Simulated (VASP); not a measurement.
Runs of VASP 6.6.1 on Na. The structure is that of space group Im-3m (No. 229), or close to it. The cells are those of the table. 

```csv
task,cell,k mesh,gap on the mesh (eV),pressure (GPa)
single point,"a = 2.206 Å, angles 109.5°, 1 atom",22 × 22 × 22,none,201.8
relaxation of cell and atoms,"relaxed to 400 GPa from a = 2.023 Å, angles 109.5°, 1 atom",22 × 22 × 22,none,400.0
relaxation of cell and atoms,"relaxed to 120 GPa from a = 2.347 Å, angles 109.5°, 1 atom",22 × 22 × 22,none,120.0
single point,"a = 2.023 Å, angles 109.5°, 1 atom",22 × 22 × 22,none,404.5
relaxation of cell and atoms,"relaxed to 1e-06 GPa from a = 2.611 Å, angles 109.5°, 1 atom",22 × 22 × 22,none,0.0
single point,"a = 2.347 Å, angles 109.5°, 1 atom",22 × 22 × 22,none,(a)
relaxation of cell and atoms,"relaxed to 48 GPa from a = 2.347 Å, angles 109.5°, 1 atom",22 × 22 × 22,none,48.0
relaxation of cell and atoms,"relaxed to 300 GPa from a = 2.206 Å, angles 109.5°, 1 atom",22 × 22 × 22,none,300.1
single point,"a = 3.612 Å, angles 109.5°, 1 atom",22 × 22 × 22,none,0.0
single point,"a = 2.206 Å, angles 109.5°, 1 atom",14 × 14 × 14,none,201.9
```

Alike in all rows: level PBEsol; potentials or basis VASP PAW PBE potentials, release 64 (Na_pv); no spin polarisation; cutoff (eV) 500; smearing gaussian 0.1 eV.

Q: Estimate the missing entries.

A: (a) 120.8.

Caveats: the PAW data sets were made with another functional, which shifts forces and pressure a little; the cell is relaxed towards a set pressure, so the run minimises the enthalpy, not the energy (at least some runs); the cell stands under pressure (at least some runs); atoms lie so close that the PAW spheres overlap strongly, which falsifies energies and pressures (at least some runs).

A gap of «none» marks levels without a gap at the run's occupations.

Wall-clock times: PBEsol single point (5 runs), 3 to 34 s each; PBEsol cell relaxation (5 runs), 19 s to 4.9 min each. They ran on one MPI rank of Intel Xeon (Emerald Rapids) or Intel Xeon 8481C. Launch command: `mpirun -np 1 vasp_std > vasp.out`. Each time covers all that its run computed. The hosts were shared, so the times are rough.
